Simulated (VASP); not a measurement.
Wanted: the native input for a VASP 6.6.1 run.

```
Task                   : single point
Functional             : LDA
Potentials or basis    : VASP PAW LDA potentials, release 64 (Sn_d, O, Mg)
Cutoff                 : 520 eV
k mesh                 : 1 × 1 × 1, shifted
Occupations            : fermi-dirac, width 0.01 eV
Spin                   : no spin polarisation
Dipole correction      : no
Further INCAR settings : ALGO = Normal; EDIFF = 1e-06; NBANDS = 112
```

The structure of MgSn7O15 (a cell with a defect) lies in POSCAR:

```
MgSn7O15
1.0
    4.8274600300      4.8274600300      0.0000000000
   -4.8274600300      4.8274600300      0.0000000000
    0.0000000000      0.0000000000      6.4759066800
Sn O Mg
7 15 1
Direct
   -0.0510553000      0.4866252200      0.2231583000
    0.5179545700      0.0041764000      0.2499116000
    0.0027569600      0.0001962400      0.0001854400
    0.5026473800      0.5035049200      0.0003826500
    0.0560745700      0.4874488500      0.7785906900
    0.4879988800      0.0037514000      0.7511992900
    0.0031390700     -0.0202305200      0.4999954600
   -0.0161981300      0.8016318600      0.2369856200
    0.5473410200      0.3167013200      0.2572163500
   -0.0126915200      0.1894702400      0.2540456100
    0.5287327900      0.6942862200      0.2517574700
    0.3091032400      0.0110656600      0.0139418500
    0.8070136200      0.4963140800     -0.0425370000
    0.1985889700      0.4880540700      0.0441508500
    0.6968136200      0.0065981100     -0.0128507100
    0.0261018600      0.8025661300      0.7633559400
    0.4662534200      0.3158474300      0.7434471000
    0.0148582200      0.1903815500      0.7467566400
    0.4697757600      0.6937442500      0.7490946400
    0.3070251600      0.0040388800      0.4879587600
    0.0034171300      0.5420494700      0.5006455200
    0.6988496900     -0.0072577900      0.5129517900
    0.5028913000      0.5091518300      0.5004466800
```

The input as run:

INCAR

```
  PREC = Accurate
  ENCUT = 520
  EDIFF = 1E-6
  ISMEAR = -1
  SIGMA = 0.01
  LREAL = F
  LASPH = T
  NELM = 120
  ALGO = Normal
  ISIF = 2
  LWAVE = F
  LCHARG = F
  NBANDS = 112
  GGA_COMPAT = F
```

KPOINTS

```
Automatic mesh
0
Gamma
  1 1 1
  0.25 0.25 0.25
```

Potentials or basis: VASP PAW LDA potentials, release 64 (Sn_d, O, Mg).

Run with:

```bash
$ cat potpaw_LDA.64/Sn_d/POTCAR potpaw_LDA.64/O/POTCAR potpaw_LDA.64/Mg/POTCAR > POTCAR
$ mpirun -np 1 vasp_std > vasp.out
```

Results of the run:

| Item | Value |
| --- | --- |
| Pressure | -8.1 GPa |
| Largest force | 0.293 eV/Å |
| Band gap on the k mesh | 2.36 eV |

Caveat: spin-orbit coupling is left out, which moves the levels of the heavy elements.

Wall time 3.3 min on 1 thread of Intel Xeon 8259CL, with other jobs on the host, peak memory 0.34 GiB.
